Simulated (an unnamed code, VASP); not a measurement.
## One calculation of Na2ZrS2, two programs

```
Na Zr S
1.0
    -2.43322    2.43322    4.07863
     2.43322   -2.43322    4.07863
     2.43322    2.43322   -4.07863
Na Zr S
2 1 2
Direct
  0.35878 0.35878 0.00000
  0.64122 0.64122 0.00000
  0.00000 0.00000 0.00000
  0.75000 0.25000 0.50000
  0.25000 0.75000 0.50000
```

Change from the starting cell: species swapped into the BaB2Rh2 type (I4/mmm, No. 139).

Alike in both runs: task single point; functional PBE; k mesh 6 × 6 × 6; occupations gaussian, width 0.1 eV; collinear spin.

|  | VASP | unnamed code |
| --- | --- | --- |
| version | VASP 6.6.1 | unnamed code |
| potentials or method | VASP PAW PBE potentials, release 64 (Na_pv, Zr_sv, S) | scalar-relativistic, plane waves, PAW |
| plane-wave cutoff (eV) | 520 | 420 |
| valence electrons in the cell | 38 | 42 |

VASP gave:

| Item | Value |
| --- | --- |
| gap on the k mesh at the Fermi level (eV) | none |
| pressure (GPa) | 1.6 |
| traceless stress, the component that is largest in VASP (GPa) | -2.88 |
| rms of the force components (eV/Å) | 0.012 |
| net moment per atom (μB) | 0.40 |
| size of the moment on the site where the two differ most (μB) | 1.25 |

Q: What did the unnamed code give for the same quantities?

A: gap on the k mesh at the Fermi level (eV): none; pressure (GPa): 1.5; traceless stress, the component that is largest in VASP (GPa): -2.88; rms of the force components (eV/Å): 0.013; net moment per atom (μB): 0.40; size of the moment on the site where the two differ most (μB): 1.19.

Site moments also hang on the region over which each program counts them. Atom by atom the forces differ by 0.001 eV/Å (rms over components). A gap of «none» marks a metal or a gap that the smearing closes. With one functional, cell and mesh, what is left measures potentials, basis and numerics. VASP's potentials hold 38 valence electrons a cell and the unnamed code's 42, so a difference there can come from the potentials and not from the codes.

Cost of the runs:

- unnamed code: 29 s of wall time on 1 thread of an Arm Neoverse N1, started by `dft run input.yaml --threads 1 --pin off --max-ram 2560MiB --backend cpu --events-out ev --progress --plain --runs-dir out`.

Each time is that of a single run on a host shared with other jobs, which can slow it. A time includes anything else that the run computed. The unnamed code was a development build.
